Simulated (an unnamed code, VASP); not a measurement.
# Two plane-wave programs on FeS2

File INCAR:

```
ALGO = Normal ; EDIFF = 1E-6
ENCUT = 600 ; GGA = PE
GGA_COMPAT = False ; ISIF = 2
ISMEAR = 0 ; LASPH = True
LCHARG = False ; LREAL = False
LWAVE = False ; NBANDS = 29
NELM = 120 ; PREC = Accurate
SIGMA = 0.01
```

File KPOINTS:

```
k-points
0
Gamma
  6 6 8
```

Contents of POSCAR:

```
FeS2
1.0
    4.4308093748      0.0000000000      0.0000000000
    0.0000000000      5.4005596217      0.0000000000
    0.0000000000      0.0000000000      3.3792368391
Fe S
2 4
Direct
    0.5000000000      0.5000000000      0.5000000000
    0.0000000000      0.0000000000      0.0000000000
    0.2990463072      0.8778422783      0.5000000000
    0.7009536928      0.1221577217      0.5000000000
    0.2009536928      0.3778422783      0.0000000000
    0.7990463072      0.6221577217      0.0000000000
```

Input for the unnamed code:

```yaml
crystal:
  lattice:
    - [4.4308093748, 0.0, 0.0]
    - [0.0, 5.4005596217, 0.0]
    - [0.0, 0.0, 3.3792368391]
  atoms:
    - { symbol: Fe, position: [0.5, 0.5, 0.5] }
    - { symbol: Fe, position: [0.0, 0.0, 0.0] }
    - { symbol: S, position: [0.2990463072, 0.8778422783, 0.5] }
    - { symbol: S, position: [0.7009536928, 0.1221577217, 0.5] }
    - { symbol: S, position: [0.2009536928, 0.3778422783, 0.0] }
    - { symbol: S, position: [0.7990463072, 0.6221577217, 0.0] }
kpoints:
  mp_grid: { grid: [6, 6, 8] }
  band_path:
    path:
      - [0.0, 0.0, 0.0]
      - [0.5, 0.0, 0.0]
      - [0.5, 0.5, 0.0]
      - [0.0, 0.5, 0.0]
      - [0.0, 0.0, 0.5]
      - [0.5, 0.0, 0.5]
      - [0.5, 0.5, 0.5]
      - [0.0, 0.5, 0.5]
      - [0.414062, 0.0, 0.0]
      - [0.0, 0.5, 0.35]
    npoints: 1
hamiltonian:
  xc: pbe
scf:
  occupations: { method: fixed }
  n_extra_bands: 5
output:
  forces: true
  stress: true
  eigenvalues: true
```

Alike in both runs: task single point; functional PBE; k mesh 6 × 6 × 8; no spin polarisation.

|  | VASP | unnamed code |
| --- | --- | --- |
| version | VASP 6.6.1 | unnamed code |
| potentials or method | VASP PAW PBE potentials, release 64 (Fe, S) | plane waves, PAW |
| plane-wave cutoff (eV) | 600 | 420 |
| occupations | gaussian, width 0.01 eV | fixed |
| valence electrons in the cell | 40 | 56 |

The unnamed code gave:

```
gap on the k mesh at the Fermi level (eV)                     : 0.91
pressure (GPa)                                                : 0.8
traceless stress, the component that is largest in VASP (GPa) : -0.37
rms of the force components (eV/Å)                            : 0.157
```

**Question.** Which values does VASP return?

**Answer.** gap on the k mesh at the Fermi level (eV): 0.89; pressure (GPa): 0.9; traceless stress, the component that is largest in VASP (GPa): -0.22; rms of the force components (eV/Å): 0.120.

Atom by atom the forces differ by 0.038 eV/Å (rms over components). VASP's potentials hold 40 valence electrons a cell and the unnamed code's 56, so a difference there can come from the potentials and not from the codes.

Time and hardware:

|  | unnamed code | VASP |
| --- | --- | --- |
| wall time | 8.3 s | not given |
| run on | 2 threads | 1 core |
| processor | Arm Neoverse V1 | Intel Xeon 6975P-C (Granite Rapids) |
| launch command | `dft run input.yaml --threads 2 --pin off --max-ram 3686MiB --backend cpu --events-out ev --progress --plain --runs-dir out` | `mpirun -np 1 vasp_std > vasp.out` |

Each run was timed once on a host shared with other jobs, which can slow it. A time includes anything else that the run computed. The unnamed code was a development build. These times show the scale of the cost.
